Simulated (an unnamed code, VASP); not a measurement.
**Two plane-wave programs on GaP**

```
CELL_PARAMETERS angstrom
1.94267 1.20634 6.32523
-1.95885 1.21515 6.32858
-0.00047 -2.19370 6.28717
ATOMIC_POSITIONS crystal
Ga 0.43405 0.43627 0.42890
Ga 0.57611 0.55486 0.56080
P 0.04959 0.06829 0.05102
P 0.94073 0.93232 0.95434
```

Change from the starting cell: all atoms moved at random (sigma 0.04 Å), cell strained at random (1 %).

Alike in both runs: task single point; functional PBE; k mesh 8 × 8 × 8; occupations gaussian, width 0.02 eV; no spin polarisation.

|  | VASP | unnamed code |
| --- | --- | --- |
| version | VASP 6.6.1 | unnamed code |
| potentials or method | VASP PAW PBE potentials, release 64 (Ga_d, P), cutoff 520 eV | scalar-relativistic, plane waves, PAW |
| valence electrons in the cell | 36 | 36 |

The unnamed code gave:

| Quantity | Value |
| --- | --- |
| gap on the k mesh at the Fermi level (eV) | 0.79 |
| least direct gap on the mesh (eV) | 0.83 |
| pressure (GPa) | 0.8 |
| traceless stress, the component that is largest in VASP (GPa) | 3.63 |
| rms of the force components (eV/Å) | 0.317 |

Question: What did VASP give for the same quantities?

Answer: gap on the k mesh at the Fermi level (eV): 0.78; least direct gap on the mesh (eV): 0.82; pressure (GPa): 0.7; traceless stress, the component that is largest in VASP (GPa): 3.55; rms of the force components (eV/Å): 0.302.

Atom by atom the forces differ by 0.020 eV/Å (rms over components).

Run times:

|  | VASP | unnamed code |
| --- | --- | --- |
| wall time | not given | 30 s |
| run on | 1 core | 1 thread |
| processor | Intel Xeon 6975P-C (Granite Rapids) | Intel Xeon Platinum 8488C (Sapphire Rapids) |
| launch command | `mpirun -np 1 vasp_std > vasp.out` | `dft run input.yaml --threads 1 --pin off --max-ram 2560MiB --backend cpu --events-out ev --progress --plain --runs-dir out` |

Each time is that of a single run on a host shared with other jobs, which can slow it. A time includes anything else that the run computed. The unnamed code was a development build.
